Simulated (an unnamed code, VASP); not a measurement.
# Zr in VASP and in the unnamed code

INCAR

```
ALGO = Fast ; EDIFF = 1E-6
ENCUT = 520 ; GGA = PE
ISIF = 2 ; ISMEAR = 0
LASPH = True ; LCHARG = False
LREAL = False ; LWAVE = False
NBANDS = 12 ; NELM = 100
PREC = Accurate ; SIGMA = 0.15
```

File KPOINTS:

```
k-points
0
Gamma
  20 20 20
```

File POSCAR:

```
Zr
1.0
   -0.4886904313      2.0390186960      2.0390186960
    2.0390186960     -0.4886904313      2.0390186960
    2.0390186960      2.0390186960     -0.4886904313
Zr
1
Direct
    0.0000000000      0.0000000000      0.0000000000
```

Input for the unnamed code:

```yaml
crystal:
  lattice:
    - [-0.4886904313, 2.039018696, 2.039018696]
    - [2.039018696, -0.4886904313, 2.039018696]
    - [2.039018696, 2.039018696, -0.4886904313]
  atoms:
    - { symbol: Zr, position: [0.0, 0.0, 0.0] }
basis:
  ecutwfc: 420
kpoints:
  mp_grid: { grid: [20, 20, 20] }
hamiltonian:
  xc: pbe
scf:
  occupations: { method: gaussian, width: 0.15 }
output:
  forces: true
  stress: true
  eigenvalues: true
```

Alike in both runs: task single point; functional PBE; k mesh 20 × 20 × 20; occupations gaussian, width 0.15 eV; no spin polarisation.

```csv
,VASP,unnamed code
version,VASP 6.6.1,unnamed code
potentials or method,"VASP PAW PBE potentials, release 64 (Zr_sv)","scalar-relativistic, plane waves, PAW"
plane-wave cutoff (eV),520,420
valence electrons in the cell,12,12
```

|  | VASP | unnamed code | unnamed code less VASP |
| --- | --- | --- | --- |
| gap on the k mesh at the Fermi level (eV) | none | none | - |
| pressure (GPa) | 2.1 | 2.1 | -0.06 |
| traceless stress, the component that is largest in VASP (GPa) | 6.16 | 6.15 | -0.010 |

A gap of «none» marks a metal or a gap that the smearing closes.
